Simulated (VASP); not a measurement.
## AlNi: single point with PBE

The system is AlNi.

```
Al Ni
1.0
     2.81140    0.00000    0.00000
     0.00000    2.81140    0.00000
     0.00000    0.00000    3.14170
Al Ni
1 1
Direct
  0.00000 0.00000 0.50000
  0.00000 0.00000 0.00000
```

The cell was generated, and may not be a known phase.

```
Program             : VASP 6.6.1
Task                : single point
Functional          : PBE
Potentials or basis : VASP PAW PBE potentials, release 64 (Al, Ni)
Cutoff              : 520 eV
k mesh              : 6 × 6 × 6
Occupations         : gaussian, width 0.1 eV
Spin                : collinear spin, ferromagnetic start
Starting moments    : [0.0, 2.0] μB
```

| Item | Value |
| --- | --- |
| Pressure | 127.6 GPa |
| Net moment | 0.00 μB per cell |
| Valence electrons inside the program's atomic spheres | Al 1.18; Ni 10.19 |

Stress tensor (GPa, compression positive):
```
-13.16   0.00   0.00
  0.00 -13.16   0.00
  0.00   0.00 409.24
```

Levels at points of the mesh, in eV from the Fermi level:
Spin up:
| k point | band 3 | band 4 | band 5 | band 6 | band 7 | band 8 | band 9 | band 10 | band 11 | band 12 |
| --- | --- | --- | --- | --- | --- | --- | --- | --- | --- | --- |
| (0.00, 0.00, 0.00) | -4.02 | -4.02 | -3.41 | -1.56 | 3.51 | 6.89 | 6.89 | 6.90 | 8.64 | 15.32 |
| (0.50, 0.00, 0.00) | -4.86 | -4.38 | -3.95 | -2.10 | -0.92 | 6.81 | 9.93 | 10.40 | 11.29 | 12.08 |
| (0.50, 0.50, 0.00) | -4.68 | -3.73 | -1.99 | -1.99 | -1.21 | 1.89 | 4.04 | 10.38 | 13.82 | 13.82 |
| (0.00, 0.00, 0.50) | -4.44 | -4.07 | -4.07 | -3.08 | -1.51 | 8.15 | 11.08 | 11.08 | 11.67 | 11.67 |
| (0.50, 0.00, 0.50) | -3.92 | -3.28 | -2.79 | -1.97 | -0.47 | 0.78 | 1.59 | 13.73 | 14.04 | 14.80 |
| (0.50, 0.50, 0.50) | -4.27 | -3.08 | -1.18 | 2.59 | 2.59 | 2.93 | 4.01 | 4.02 | 4.02 | 5.19 |
Spin down:
```tsv
k point	band 5	band 6	band 7	band 8	band 9	band 10
(0.00, 0.00, 0.00)	-3.41	-1.56	3.51	6.89	6.89	6.90
(0.50, 0.00, 0.00)	-3.95	-2.10	-0.92	6.81	9.93	10.40
(0.50, 0.50, 0.00)	-1.99	-1.99	-1.21	1.89	4.04	10.38
(0.00, 0.00, 0.50)	-4.07	-3.08	-1.51	8.15	11.08	11.08
(0.50, 0.00, 0.50)	-2.79	-1.97	-0.47	0.78	1.59	13.73
(0.50, 0.50, 0.50)	-1.18	2.59	2.59	2.93	4.01	4.02
```

Wall time 32 s on 1 thread of Intel(R) Xeon(R) Platinum 8488C (Sapphire Rapids), with other jobs on the host, peak memory 0.16 GiB.

Caveat: the k points lie up to 0.37 Å⁻¹ apart; atoms lie so close that the PAW spheres overlap strongly, which falsifies energies and pressures; the moments typed at the start vanished in this run.
